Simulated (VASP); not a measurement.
# Ti (P6/mmm) in VASP: single point with r2SCAN

Aim: the single point of Ti with r2SCAN.

Everything below comes from runs of VASP 6.6.1. Logs are shortened: lines on timing, memory, paths and dates and some standing lists are left out, and cuts for length are marked.

## 1. The cell of the first run

The structure is hexagonal, space group P6/mmm (No. 191). The conventional cell has a = 4.816 Å, b = 4.816 Å, c = 2.366 Å, α = 90.00°, β = 90.00°, γ = 120.00°. Within 3.1 Å of Ti (site symmetry -6m2) lie 5 Ti at 2.37 to 2.78 Å.

## 2. Single point, r2SCAN

Input file POSCAR:

```
Ti
1.0
    4.8161848493      0.0000000000      0.0000000000
   -2.4080924247      4.1709384288      0.0000000000
    0.0000000000      0.0000000000      4.7316546998
Ti
4
Direct
    0.6666666667      0.3333333333      0.0000000000
    0.3333333333      0.6666666667      0.5000000000
    0.6666666667      0.3333333333      0.5000000000
    0.3333333333      0.6666666667      1.0000000000
```

Input file INCAR.step1:

```
SYSTEM = Ti
ALGO = Normal ; EDIFF = 1E-4
ENCUT = 520 ; GGA = PE
ISMEAR = 0 ; LASPH = .TRUE.
LCHARG = .FALSE. ; LREAL = .FALSE.
LWAVE = .TRUE. ; NBANDS = 32
NELM = 100 ; PREC = Accurate
SIGMA = 0.1
```

Input file INCAR.step2:

```
SYSTEM = Ti
ALGO = Normal ; EDIFF = 1E-6
ENCUT = 520 ; ISIF = 2
ISMEAR = 0 ; ISTART = 1
LASPH = .TRUE. ; LCHARG = .FALSE.
LMIXTAU = .TRUE. ; LREAL = .FALSE.
LWAVE = .FALSE. ; METAGGA = R2SCAN
NBANDS = 32 ; NELM = 100
PREC = Accurate ; SIGMA = 0.1
```

Input file KPOINTS:

```
k-points
0
G
  12 12 10
  0 0 0
```

Potentials or basis: VASP PAW PBE potentials, release 64 (Ti_sv).

Launch:

```sh
cat potpaw_PBE.64/Ti_sv/POTCAR > POTCAR
cp INCAR.step1 INCAR
mpirun -np 1 vasp_std > vasp.out
cp INCAR.step2 INCAR
mpirun -np 1 vasp_std > vasp.out
```

OUTCAR:

```text
SYSTEM = Ti
   EDIFF = 1E-6
   ENCUT = 520
   ISIF = 2
   ISMEAR = 0
   ISTART = 1
   LASPH = .TRUE.
   LREAL = .FALSE.
   METAGGA = R2SCAN
   NELM = 100
   PREC = Accurate

 ion  position               nearest neighbor table
   1  0.667  0.333  0.000-   3 2.37   3 2.37   4 2.78   4 2.78   4 2.78
   2  0.333  0.667  0.500-   4 2.37   4 2.37   3 2.78   3 2.78   3 2.78
   3  0.667  0.333  0.500-   1 2.37   1 2.37   2 2.78   2 2.78   2 2.78
   4  0.333  0.667  0.000-   2 2.37   2 2.37   1 2.78   1 2.78   1 2.78

  LATTYP: Found a hexagonal cell.
 ALAT       =     4.8161848493
 C/A-ratio  =     0.9824487323

  Lattice vectors:

 A1 = (   4.8161848493,   0.0000000000,   0.0000000000)
 A2 = (  -2.4080924247,   4.1709384288,   0.0000000000)
 A3 = (   0.0000000000,   0.0000000000,   4.7316546998)

Analysis of symmetry for initial positions (statically):
=====================================================================
 Subroutine PRICEL returns following result:

  LATTYP: Found a hexagonal cell.
 ALAT       =     4.8161848493
 C/A-ratio  =     0.4912243662

  Lattice vectors:

 A1 = (   4.8161848493,   0.0000000000,   0.0000000000)
 A2 = (  -2.4080924247,   4.1709384288,   0.0000000000)
 A3 = (   0.0000000000,   0.0000000000,   2.3658273499)

   2 primitive cells build up your supercell.

 Routine SETGRP: Setting up the symmetry group for a
 hexagonal supercell.

 Subroutine GETGRP returns: Found 24 space group operations
 (whereof 24 operations were pure point group operations)
 out of a pool of 24 trial point group operations.

The static configuration has the point symmetry D_6h.

Analysis of symmetry for dynamics (positions and initial velocities):
=====================================================================
 Subroutine PRICEL returns following result:

  LATTYP: Found a hexagonal cell.
 ALAT       =     4.8161848493
 C/A-ratio  =     0.4912243662

  Lattice vectors:

 A1 = (   4.8161848493,   0.0000000000,   0.0000000000)
 A2 = (  -2.4080924247,   4.1709384288,   0.0000000000)
 A3 = (   0.0000000000,   0.0000000000,   2.3658273499)

   2 primitive cells build up your supercell.

 Routine SETGRP: Setting up the symmetry group for a
 hexagonal supercell.

 Subroutine GETGRP returns: Found 24 space group operations
 (whereof 24 operations were pure point group operations)
 out of a pool of 24 trial point group operations.

The dynamic configuration has the point symmetry D_6h.

 Subroutine INISYM returns: Found 24 space group operations
 (whereof 24 operations are pure point group operations),
 and found     2 'primitive' translations

----------------------------------------------------------------------------------------

                                     Primitive cell

  volume of cell :      47.5248

  direct lattice vectors                    reciprocal lattice vectors
     4.816184849  0.000000000  0.000000000     0.207633227  0.119877099  0.000000000
    -2.408092425  4.170938429  0.000000000     0.000000000  0.239754199  0.000000000
     0.000000000  0.000000000  2.365827350     0.000000000  0.000000000  0.422685113

  length of vectors
     4.816184849  4.816184849  2.365827350     0.239754199  0.239754199  0.422685113

  position of ions in fractional coordinates (direct lattice)
     0.666666667  0.333333333  0.000000000
     0.333333333  0.666666667  0.000000000

  ion indices of the primitive-cell ions
   primitive index   ion index
                 1           1
                 2           4

----------------------------------------------------------------------------------------

 KPOINTS: k-points

Automatic generation of k-mesh.
 Grid dimensions read from file:
 generate k-points for:   12   12   10

 Generating k-lattice:

  Cartesian coordinates                     Fractional coordinates (reciprocal lattice)
     0.017302769  0.009989758  0.000000000     0.083333333 -0.000000000  0.000000000
     0.000000000  0.019979517  0.000000000     0.000000000  0.083333333  0.000000000
     0.000000000  0.000000000  0.021134256     0.000000000  0.000000000  0.100000000

  Length of vectors
     0.019979517  0.019979517  0.021134256

  Shift w.r.t. Gamma in fractional coordinates (k-lattice)
     0.000000000  0.000000000  0.000000000

 Subroutine IBZKPT returns following result:
 ===========================================

 Found    114 irreducible k-points:

 Following reciprocal coordinates:
            Coordinates               Weight
  0.000000  0.000000  0.000000      1.000000
  0.083333 -0.000000  0.000000      6.000000
  0.166667 -0.000000  0.000000      6.000000
  0.250000 -0.000000  0.000000      6.000000
  0.333333  0.000000  0.000000      6.000000
  0.416667 -0.000000  0.000000      6.000000
[... 16 lines left out ...]
  0.250000 -0.000000  0.100000     12.000000
  0.333333  0.000000  0.100000     12.000000
 [... further k-points ...]
   k-points           NKPTS =    114   k-points in BZ     NKDIM =    114   number of bands    NBANDS=     32
   number of dos      NEDOS =    301   number of ions     NIONS =      4
   total plane-waves  NPLWV =  46656
   dimension x,y,z NGX =    36 NGY =   36 NGZ =   36
   dimension x,y,z NGXF=    72 NGYF=   72 NGZF=   72
   ions per type =               4
   NGX,Y,Z   is equivalent  to a cutoff of  12.43, 12.43, 12.65 a.u.
   NGXF,Y,Z  is equivalent  to a cutoff of  24.85, 24.85, 25.30 a.u.
 SYSTEM =  Ti
   PREC   = accura    normal or accurate (medium, high low for compatibility)
   ISTART =      1    job   : 0-new  1-cont  2-samecut
   ICHARG =      0    charge: 1-file 2-atom 10-const
   ISPIN  =      1    spin polarized calculation?
   LNONCOLLINEAR =      F non collinear calculations
   LSORBIT =      F    spin-orbit coupling
   LASPH  =      T    aspherical Exc in radial PAW
   ENCUT  =  520.0 eV  38.22 Ry    6.18 a.u.   8.95  8.95  8.80*2*pi/ulx,y,z
   NELM   =    100;   NELMIN=  2; NELMDL=  0     # of ELM steps
   EDIFF  = 0.1E-05   stopping-criterion for ELM
   LREAL  =      F    real-space projection
   EDIFFG = 0.1E-04   stopping-criterion for IOM
   NSW    =      0    number of steps for IOM
   IBRION =     -1    ionic relax: 0-MD 1-quasi-New 2-CG
   NFREE  =      0    steps in history (QN), initial steepest desc. (CG)
   ISIF   =      2    stress and relaxation
   ISYM   =      2    0-nonsym 1-usesym 2-fastsym
   POTIM  = 0.5000    time-step for ionic-motion
   TEBEG  =    0.0;   TEEND  =   0.0 temperature during run
   PSTRESS=    0.0 pullay stress
   NELECT =      48.0000    total number of electrons
   NUPDOWN=      -1.0000    fix difference up-down
   EMIN   =  10.00;   EMAX   =-10.00  energy-range for DOS
   EFERMI =   0.00;   METHOD = LEGACY
   ISMEAR =     0;   SIGMA  =   0.10  broadening in eV -4-tet -1-fermi 0-gaus
   EFERMI_NEDOS =   21; number of points for ismear=-14 and -15
   IALGO  =     38    algorithm
   IMIX   =      4    mixing-type and parameters
     AMIX     =   0.40;   BMIX     =  1.00
     AMIX_MAG =   1.60;   BMIX_MAG =  1.00
  volume/ion in A,a.u.               =      23.76       160.36
  Fermi-wavevector in a.u.,A,eV,Ry     =   1.303683  2.463603 23.124308  1.699589
  Thomas-Fermi vector in A             =   2.434669
   LORBIT       =      0    0 simple, 1 ext, 2 COOP (PROOUT), +10 PAW based schemes
   METAGGA = R2SCAN    functional components
   LHFCALC =     F    Hartree Fock is set to
   AEXX    =    0.0000 exact exchange contribution
   IVDW    =     0    specifies the selected vdW correction
   LEPSILON=     F    determine dielectric tensor
   LRPA    =     F    only Hartree local field effects (RPA)
 non-spin polarized calculation
 Gauss-broadening in eV      SIGMA  =   0.10
  energy-cutoff  :      520.00
  volume of cell :       95.05
 maximum number of plane-waves:      2604
 NGX is ok and might be reduce to    36
   NGX = 17   NGY = 17   NGZ = 17

 number of electron      47.9999979 magnetization

 Free energy of the ion-electron system (eV)
  ---------------------------------------------------
  ext. energy  EPLUGINS =         0.00000000
  ---------------------------------------------------
  free energy    TOTEN  =       -45.75447433 eV

  energy without entropy =      -45.73191901  energy(sigma->0) =      -45.74319667

 E-fermi :   4.7615     XC(G=0): -10.3257

 val. band max:        4.7537010762   @ k =   0.3333   0.3333   0.4000
 cond. band min:       4.7729328203   @ k =   0.3333   0.0000   0.5000
 fundamental gap:      0.0192317441
 Fermi energy:         4.7614994651

 k-point     1 :       0.0000    0.0000    0.0000
  band No.  band energies     occupation
      1     -54.2212      2.00000
      2     -54.1092      2.00000
      3     -53.8447      2.00000
      4     -53.7441      2.00000
      5     -30.3036      2.00000
      6     -30.1686      2.00000
[... 24 lines left out ...]
     31       6.8494      0.00000
     32       7.0321      0.00000

 k-point     2 :       0.0833   -0.0000    0.0000
  band No.  band energies     occupation
      1     -54.2195      2.00000
      2     -54.1109      2.00000
      3     -53.8432      2.00000
      4     -53.7456      2.00000
      5     -30.3016      2.00000
      6     -30.1706      2.00000
[... 24 lines left out ...]
     31       7.0920      0.00000
     32       7.1400      0.00000

 k-point     3 :       0.1667   -0.0000    0.0000
  band No.  band energies     occupation
      1     -54.2147      2.00000
      2     -54.1159      2.00000
      3     -53.8387      2.00000
      4     -53.7500      2.00000
      5     -30.2957      2.00000
      6     -30.1766      2.00000
[... 24 lines left out ...]
     31       7.3413      0.00000
     32       7.4393      0.00000

 k-point     4 :       0.2500   -0.0000    0.0000
  band No.  band energies     occupation
      1     -54.2071      2.00000
      2     -54.1236      2.00000
      3     -53.8319      2.00000
      4     -53.7570      2.00000
      5     -30.2864      2.00000
      6     -30.1858      2.00000
[... 24 lines left out ...]
     31       7.5796      0.00000
     32       7.7240      0.00000

 k-point     5 :       0.3333    0.0000    0.0000
  band No.  band energies     occupation
      1     -54.1977      2.00000
      2     -54.1331      2.00000
      3     -53.8235      2.00000
      4     -53.7654      2.00000
      5     -30.2751      2.00000
      6     -30.1972      2.00000
[... 584 lines left out ...]
     31       7.1152      0.00000
     32       7.1519      0.00000

 k-point    22 :       0.1667   -0.0000    0.1000
  band No.  band energies     occupation
      1     -54.2058      2.00000
      2     -54.1073      2.00000
      3     -53.8483      2.00000
      4     -53.7593      2.00000
      5     -30.2499      2.00000
      6     -30.1322      2.00000
[... 24 lines left out ...]
     31       7.3110      0.00000
     32       7.4157      0.00000

 k-point    23 :       0.2500   -0.0000    0.1000
  band No.  band energies     occupation
      1     -54.1982      2.00000
      2     -54.1150      2.00000
      3     -53.8415      2.00000
      4     -53.7663      2.00000
      5     -30.2408      2.00000
      6     -30.1413      2.00000
[... 24 lines left out ...]
     31       7.5399      0.00000
     32       7.7006      0.00000

 k-point    24 :       0.3333    0.0000    0.1000
  band No.  band energies     occupation
      1     -54.1889      2.00000
      2     -54.1244      2.00000
      3     -53.8330      2.00000
      4     -53.7748      2.00000
      5     -30.2296      2.00000
      6     -30.1526      2.00000
[... 24 lines left out ...]
     31       7.8181      0.00000
     32       7.9437      0.00000

 [... further k-points ...]
[... 5 lines left out ...]
  --------------------------------------------------------------------------------------
  -------------------------------------------------------------------------------------
  Total        0.0425843      0.0425843      0.3238195     -0.0000000      0.0000000      0.0000000
  in kB        0.7178105      0.7178105      5.4583779     -0.0000000      0.0000000      0.0000000
  external PRESSURE =       2.2979996 kB  Pullay stress =       0.0000000 kB

 VOLUME and BASIS-vectors are now :
 -----------------------------------------------------------------------------
  energy-cutoff  :      520.00
  volume of cell :       95.05
      direct lattice vectors                 reciprocal lattice vectors
     4.816184849  0.000000000  0.000000000     0.207633227  0.119877099  0.000000000
    -2.408092425  4.170938429  0.000000000     0.000000000  0.239754199  0.000000000
     0.000000000  0.000000000  4.731654700     0.000000000  0.000000000  0.211342556

 POSITION                                       TOTAL-FORCE (eV/Angst)
 -----------------------------------------------------------------------------------
      2.40809      1.39031      0.00000        -0.000000      0.000000      0.000000
     -0.00000      2.78063      2.36583         0.000000      0.000000     -0.000000
      2.40809      1.39031      2.36583        -0.000000      0.000000      0.000000
     -0.00000      2.78063      0.00000         0.000000     -0.000000     -0.000000
 -----------------------------------------------------------------------------------
    total drift:                                0.000000      0.000000      0.000000

  FREE ENERGIE OF THE ION-ELECTRON SYSTEM (eV)
  ---------------------------------------------------
  free  energy   TOTEN  =       -45.7544743297 eV

  energy  without entropy=      -45.7319190118  energy(sigma->0) =      -45.74319667
```

It took 17 min on 1 thread of Intel Xeon Platinum 8259CL at 2.50GHz (Skylake/Cascade Lake), shared host; peak memory 0.39 GiB.

What came out:

| Property | Result |
| --- | --- |
| Free energy | -45.7545 eV |
| Pressure | 0.2 GPa |
| Band gap on the k mesh | zero (band 24 reaches 5.46 eV, above the bottom of band 25 at 4.34 eV) |

Stress tensor (GPa, compression positive):
```
0.07 0.00 0.00
0.00 0.07 0.00
0.00 0.00 0.55
```

Caveat: the PAW data sets were made with another functional, which shifts forces and pressure a little.
